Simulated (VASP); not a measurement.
# Te2Mo (P6_3/mmc) in VASP: a series of runs, part 2 of 4

VASP 6.6.1.

## (3) Relaxation of cell and atoms, PBEsol, target pressure 25 GPa, at which the enthalpy is minimised

Contents of INCAR:

```
PREC = Accurate ; ENCUT = 500
EDIFF = 1E-7 ; ISMEAR = 0
SIGMA = 0.1 ; LREAL = F
LASPH = T ; NELM = 120
ALGO = Normal ; ISIF = 3
LWAVE = F ; LCHARG = F
GGA = PS ; IBRION = 2
NSW = 70 ; EDIFFG = -0.004
PSTRESS = 250.0 ; GGA_COMPAT = F
NELMIN = 4
```

Contents of KPOINTS:

```
regular mesh
0
Gamma
  12 12 4
```

Contents of POSCAR:

```
Te2Mo
1.0
    3.2918277321      0.0000000000      0.0000000000
   -1.6459138660      2.8508064409      0.0000000000
    0.0000000000      0.0000000000     12.6301640575
Te Mo
4 2
Direct
    0.3333333333      0.6666666667      0.6051472322
    0.6666666667      0.3333333333      0.1051472322
    0.3333333333      0.6666666667      0.8948527678
    0.6666666667      0.3333333333      0.3948527678
    0.3333333333      0.6666666667      0.2500000000
    0.6666666667      0.3333333333      0.7500000000
```

Potentials or basis: VASP PAW PBE potentials, release 64 (Te, Mo_sv).

Run with:

```sh
cat potpaw_PBE.64/Te/POTCAR potpaw_PBE.64/Mo_sv/POTCAR > POTCAR
mpirun -np 1 vasp_std > vasp.out
```

OUTCAR:

```text
PREC = Accurate
   ENCUT = 500
   EDIFF = 1E-7
   ISMEAR = 0
   LREAL = F
   LASPH = T
   NELM = 120
   ISIF = 3
   GGA = PS
   IBRION = 2
   NSW = 70
   EDIFFG = -0.004
   PSTRESS = 250.0
   NELMIN = 4

 ion  position               nearest neighbor table
   1  0.333  0.667  0.605-   6 2.64   6 2.64   6 2.64   4 3.27   4 3.27   4 3.27   3 3.66
   2  0.667  0.333  0.105-   5 2.64   5 2.64   5 2.64   3 3.27   3 3.27   3 3.27   4 3.66
   3  0.333  0.667  0.895-   6 2.64   6 2.64   6 2.64   2 3.27   2 3.27   2 3.27   1 3.66
   4  0.667  0.333  0.395-   5 2.64   5 2.64   5 2.64   1 3.27   1 3.27   1 3.27   2 3.66
   5  0.333  0.667  0.250-   2 2.64   4 2.64   2 2.64   4 2.64   2 2.64   4 2.64
   6  0.667  0.333  0.750-   1 2.64   3 2.64   1 2.64   3 2.64   1 2.64   3 2.64

  LATTYP: Found a hexagonal cell.
 ALAT       =     3.2918277321
 C/A-ratio  =     3.8368241249

  Lattice vectors:

 A1 = (   3.2918277321,   0.0000000000,   0.0000000000)
 A2 = (  -1.6459138660,   2.8508064409,   0.0000000000)
 A3 = (   0.0000000000,   0.0000000000,  12.6301640575)

Analysis of symmetry for initial positions (statically):
=====================================================================
 Subroutine PRICEL returns:
 Original cell was already a primitive cell.

 Routine SETGRP: Setting up the symmetry group for a
 hexagonal supercell.

 Subroutine GETGRP returns: Found 24 space group operations
 (whereof 12 operations were pure point group operations)
 out of a pool of 24 trial point group operations.

The static configuration has the point symmetry D_3d.
 The point group associated with its full space group is D_6h.

Analysis of symmetry for dynamics (positions and initial velocities):
=====================================================================
 Subroutine PRICEL returns:
 Original cell was already a primitive cell.

 Routine SETGRP: Setting up the symmetry group for a
 hexagonal supercell.

 Subroutine GETGRP returns: Found 24 space group operations
 (whereof 12 operations were pure point group operations)
 out of a pool of 24 trial point group operations.

The dynamic configuration has the point symmetry D_3d.
 The point group associated with its full space group is D_6h.

 Subroutine INISYM returns: Found 24 space group operations
 (whereof 12 operations are pure point group operations),
 and found     1 'primitive' translations

----------------------------------------------------------------------------------------

                                     Primitive cell

  volume of cell :     118.5261

  direct lattice vectors                    reciprocal lattice vectors
     3.291827732  0.000000000  0.000000000     0.303782604  0.175388968  0.000000000
    -1.645913866  2.850806441  0.000000000     0.000000000  0.350777936  0.000000000
     0.000000000  0.000000000 12.630164058     0.000000000  0.000000000  0.079175535

  length of vectors
     3.291827732  3.291827732 12.630164058     0.350777936  0.350777936  0.079175535

  position of ions in fractional coordinates (direct lattice)
     0.333333333  0.666666667  0.605147232
     0.666666667  0.333333333  0.105147232
     0.333333333  0.666666667  0.894852768
     0.666666667  0.333333333  0.394852768
     0.333333333  0.666666667  0.250000000
     0.666666667  0.333333333  0.750000000
[... 64 lines left out ...]
   number of dos      NEDOS =    301   number of ions     NIONS =      6
   total plane-waves  NPLWV =  55296
   dimension x,y,z NGX =    24 NGY =   24 NGZ =   96
   dimension x,y,z NGXF=    48 NGYF=   48 NGZF=  192
   ions per type =               4   2
   NGX,Y,Z   is equivalent  to a cutoff of  12.12, 12.12, 12.64 a.u.
   NGXF,Y,Z  is equivalent  to a cutoff of  24.24, 24.24, 25.27 a.u.
 SYSTEM =  unknown system
   PREC   = accura    normal or accurate (medium, high low for compatibility)
   ISTART =      0    job   : 0-new  1-cont  2-samecut
   ICHARG =      2    charge: 1-file 2-atom 10-const
   ISPIN  =      1    spin polarized calculation?
   LNONCOLLINEAR =      F non collinear calculations
   LSORBIT =      F    spin-orbit coupling
   LASPH  =      T    aspherical Exc in radial PAW
   ENCUT  =  500.0 eV  36.75 Ry    6.06 a.u.   6.00  6.00 23.03*2*pi/ulx,y,z
   NELM   =    120;   NELMIN=  4; NELMDL= -5     # of ELM steps
   EDIFF  = 0.1E-06   stopping-criterion for ELM
   LREAL  =      F    real-space projection
   EDIFFG = -.4E-02   stopping-criterion for IOM
   NSW    =     70    number of steps for IOM
   IBRION =      2    ionic relax: 0-MD 1-quasi-New 2-CG
   NFREE  =      1    steps in history (QN), initial steepest desc. (CG)
   ISIF   =      3    stress and relaxation
   ISYM   =      2    0-nonsym 1-usesym 2-fastsym
   POTIM  = 0.5000    time-step for ionic-motion
   TEBEG  =    0.0;   TEEND  =   0.0 temperature during run
   PSTRESS=  250.0 pullay stress
   NELECT =      52.0000    total number of electrons
   NUPDOWN=      -1.0000    fix difference up-down
   EMIN   =  10.00;   EMAX   =-10.00  energy-range for DOS
   EFERMI =   0.00;   METHOD = LEGACY
   ISMEAR =     0;   SIGMA  =   0.10  broadening in eV -4-tet -1-fermi 0-gaus
   EFERMI_NEDOS =   21; number of points for ismear=-14 and -15
   IALGO  =     38    algorithm
   IMIX   =      4    mixing-type and parameters
     AMIX     =   0.40;   BMIX     =  1.00
     AMIX_MAG =   1.60;   BMIX_MAG =  1.00
  volume/ion in A,a.u.               =      19.75       133.31
  Fermi-wavevector in a.u.,A,eV,Ry     =   1.243955  2.350734 21.053982  1.547424
  Thomas-Fermi vector in A             =   2.378243
   LORBIT       =      0    0 simple, 1 ext, 2 COOP (PROOUT), +10 PAW based schemes
   GGA     = PS    functional components
   LHFCALC =     F    Hartree Fock is set to
   AEXX    =    0.0000 exact exchange contribution
   IVDW    =     0    specifies the selected vdW correction
   LEPSILON=     F    determine dielectric tensor
   LRPA    =     F    only Hartree local field effects (RPA)
 conjugate gradient relaxation of ions
 non-spin polarized calculation
 Gauss-broadening in eV      SIGMA  =   0.10
  energy-cutoff  :      500.00
  volume of cell :      118.53
 maximum number of plane-waves:      3048
   NGX = 13   NGY = 13   NGZ = 47

--------------------------------------- Ionic step        1  -------------------------------------------

 number of electron      52.0000005 magnetization

 Free energy of the ion-electron system (eV)
  ---------------------------------------------------
  ext. energy  EPLUGINS =         0.00000000
  ---------------------------------------------------
  free energy    TOTEN  =       -38.09978770 eV

  energy without entropy =      -38.09601611  energy(sigma->0) =      -38.09790191

------------------------ aborting loop because EDIFF is reached ----------------------------------------

  FORCE on cell =-STRESS in cart. coord.  units (eV):
  Direction    XX          YY          ZZ          XY          YZ          ZX
  --------------------------------------------------------------------------------------
  -------------------------------------------------------------------------------------
  Total       14.0165402     14.0165402     14.0765573      0.0000000      0.0000000     -0.0000000
  in kB      189.4687491    189.4687491    190.2800302      0.0000000      0.0000000     -0.0000000
  external PRESSURE =     -60.2608239 kB  Pullay stress =     250.0000000 kB
[... 109 lines left out ...]
  energy  without entropy=      -37.6462335286  energy(sigma->0) =      -37.64828265

  enthalpy is  TOTEN    =       -19.6708793407 eV   P V=       17.9794524310

[... ionic steps 4 to 7 ...]

--------------------------------------- Ionic step        8  -------------------------------------------

 number of electron      51.9999993 magnetization

------------------------ aborting loop because EDIFF is reached ----------------------------------------
[... 79 lines left out ...]
--------------------------------------- Ionic step       10  -------------------------------------------

 number of electron      51.9999993 magnetization

 Free energy of the ion-electron system (eV)
  ---------------------------------------------------
  ext. energy  EPLUGINS =         0.00000000
  ---------------------------------------------------
  free energy    TOTEN  =       -37.50109808 eV

  energy without entropy =      -37.49634592  energy(sigma->0) =      -37.49872200

 E-fermi :  12.6276     XC(G=0): -12.0615

 val. band max:       12.6050743208   @ k =   0.0833  -0.0000   0.5000
 cond. band min:      12.6715845424   @ k =   0.2500   0.2500   0.0000
 fundamental gap:      0.0665102216
 Fermi energy:        12.6276467672

 k-point     1 :       0.0000    0.0000    0.0000
  band No.  band energies     occupation
      1     -48.3880      2.00000
      2     -48.3880      2.00000
      3     -22.7665      2.00000
      4     -22.7663      2.00000
      5     -22.4012      2.00000
      6     -22.4012      2.00000
[... 805 lines left out ...]
     30      14.2865      0.00000
     31      14.9686      0.00000

 [... further k-points ...]
[... 5 lines left out ...]
  --------------------------------------------------------------------------------------
  -------------------------------------------------------------------------------------
  Total       17.8105540     17.8105540     17.8155625      0.0000000      0.0000000      0.0000000
  in kB      250.0286433    250.0286433    250.0989533      0.0000000      0.0000000      0.0000000
  external PRESSURE =       0.0520800 kB  Pullay stress =     250.0000000 kB
[... 25 lines left out ...]
  energy  without entropy=      -37.4963459181  energy(sigma->0) =      -37.49872200

  enthalpy is  TOTEN    =       -19.6925844472 eV   P V=       17.8085136355

 reached required accuracy - stopping structural energy minimisation
```

Run time: 30 min. Hardware: 1 thread of Oxide Virtual Turin-like, shared host; peak memory 0.32 GiB.

What came out:

- Free energy: -37.5011 eV
- Relaxed volume: 19.02 Å³/atom
- Relaxed cell: a = 3.247 Å, b = 3.247 Å, c = 12.501 Å, α = 90.00°, β = 90.00°, γ = 120.00°
- Space group after relaxing (to 0.1 Å): P6_3/mmc (No. 194)
- Energy change on relaxing (the run minimises the enthalpy): +99.8 meV/atom
- Ionic steps: 10
- Pressure after relaxing: 25.0 GPa
- Band gap on the k mesh: zero (bands 26 and 27 overlap by 0.88 eV)

The path:
```csv
step,energy change (eV),largest force (eV/Å),pressure (GPa),volume (Å³)
1,0.0000,0.0332,18.97,118.53
2,2.3843,1.7376,45.62,106.23
3,0.4495,0.4264,24.84,115.23
4,0.4643,0.4385,25.02,115.13
5,0.5829,0.0762,25.03,114.24
6,0.5961,0.0417,25.03,114.15
7,0.5919,0.0054,24.93,114.17
8,0.5909,0.0066,24.90,114.18
9,0.6190,0.0208,25.27,114.00
10,0.5987,0.0010,25.01,114.13
```

Final structure:
```
CELL_PARAMETERS angstrom
3.24682 0.00000 0.00000
-1.62341 2.81183 0.00000
0.00000 0.00000 12.50115
ATOMIC_POSITIONS crystal
Te 0.33333 0.66667 0.60326
Te 0.66667 0.33333 0.10326
Te 0.33333 0.66667 0.89674
Te 0.66667 0.33333 0.39674
Mo 0.33333 0.66667 0.25000
Mo 0.66667 0.33333 0.75000
```

Caveat: the cell is relaxed towards a set pressure, so the run minimises the enthalpy, not the energy; the PAW data sets were made with another functional, which shifts forces and pressure a little; spin-orbit coupling is left out, which moves the levels of the heavy elements.

(Part 2 of 4 ends here.)

The gap in the log of VASP goes by the Fermi energy; the results here count the filled bands.